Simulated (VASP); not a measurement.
## Al3S4I: single point with PBE

Crystal: Al3S4I.

```
Al S I
1.0
    -3.94915    3.94915    3.06906
     3.94915   -3.94915    3.06906
     3.94915    3.94915   -3.06906
Al S I
3 4 1
Cartesian
  3.9492 0.0000 2.2184
  0.0000 3.9492 2.2184
  0.0000 0.0000 4.1439
  1.5983 4.4654 0.6897
  2.3509 -0.5162 3.7588
  3.4329 1.5983 0.6897
  0.5162 2.3509 3.7588
  0.0000 0.0000 0.5811
```

The cell was generated, and may not be a known phase.

* Program: VASP 6.6.1
* Task: single point
* Functional: PBE
* Potentials or basis: VASP PAW PBE potentials, release 64 (Al, S, I)
* Cutoff: 520 eV
* k mesh: 3 × 3 × 3
* Occupations: gaussian, width 0.15 eV
* Spin: no spin polarisation

The pressure is 0.0 GPa, the largest force is 0.056 eV/Å and the band gap on the k mesh is 2.15 eV (least direct gap 2.19 eV).

Forces on the atoms (eV/Å):
```
Al   0.000  0.000 -0.009
Al   0.000  0.000 -0.009
Al   0.000  0.000  0.036
S   -0.009 -0.007  0.010
S    0.009  0.007  0.010
S    0.007 -0.009  0.010
S   -0.007  0.009  0.010
I    0.000  0.000 -0.056
```

Stress tensor (GPa, compression positive):
```
-0.05  0.00  0.00
 0.00 -0.05  0.00
 0.00  0.00  0.24
```

Levels at points of the mesh, in eV from the valence-band top:
```csv
k point,band 16,band 17,band 18,band 19,band 20,band 21,band 22,band 23,band 24,band 25
"(0.00, 0.00, 0.00)",-1.66,-1.17,-0.80,0.00,0.00,2.19,4.46,5.00,5.00,5.12
```

Run time: 22 s on 1 thread of Intel(R) Xeon(R) 6975P-C (Granite Rapids), with other jobs on the host, peak memory 0.32 GiB.

Caveat: the k points lie up to 0.43 Å⁻¹ apart; spin-orbit coupling is left out, which moves the levels of the heavy elements. A k mesh can miss the band edges.
